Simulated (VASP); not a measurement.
Input of a VASP 6.6.1 run:

INCAR

```
SYSTEM = HfB2
PREC = Accurate
ENCUT = 500
EDIFF = 1E-6
ISMEAR = 0
SIGMA = 0.1
LREAL = .False.
LASPH = .True.
NELM = 120
ALGO = Normal
ISIF = 2
LWAVE = .False.
LCHARG = .False.
GGA = PS
NBANDS = 15
GGA_COMPAT = .False.
```

File KPOINTS:

```
Automatic mesh
0
Gamma
  15 15 12
  0 0 0
```

Contents of POSCAR:

```
HfB2
1.0
    3.1274219651      0.0000000000      0.0000000000
   -1.5637109825      2.7084268701      0.0000000000
    0.0000000000      0.0000000000      3.4471417735
Hf B
1 2
Direct
    0.0000000000      0.0000000000      0.0000000000
    0.3333333333      0.6666666667      0.5000000000
    0.6666666667      0.3333333333      0.5000000000
```

Potentials or basis: VASP PAW PBE potentials, release 64 (Hf_pv, B).

Command:

```bash
$ cat potpaw_PBE.64/Hf_pv/POTCAR potpaw_PBE.64/B/POTCAR > POTCAR
$ mpirun -np 1 vasp_std > vasp.out
```

**Question.** What does it give for the pressure?

**Answer.** -0.1 GPa.

**Question.** Predict the band gap on the k mesh.

**Answer.** Zero (bands 8 and 9 overlap by 0.99 eV).

Stress tensor (GPa, compression positive):
```
-0.19  0.00  0.00
 0.00 -0.19  0.00
 0.00  0.00  0.17
```

Caveat: the PAW data sets were made with another functional, which shifts forces and pressure a little; spin-orbit coupling is left out, which moves the levels of the heavy elements.

Time and hardware: the PBEsol single point behind this (3 atoms in its input) took 91 s on one MPI rank of Intel Xeon 8481C. The host was shared, so the time is rough.
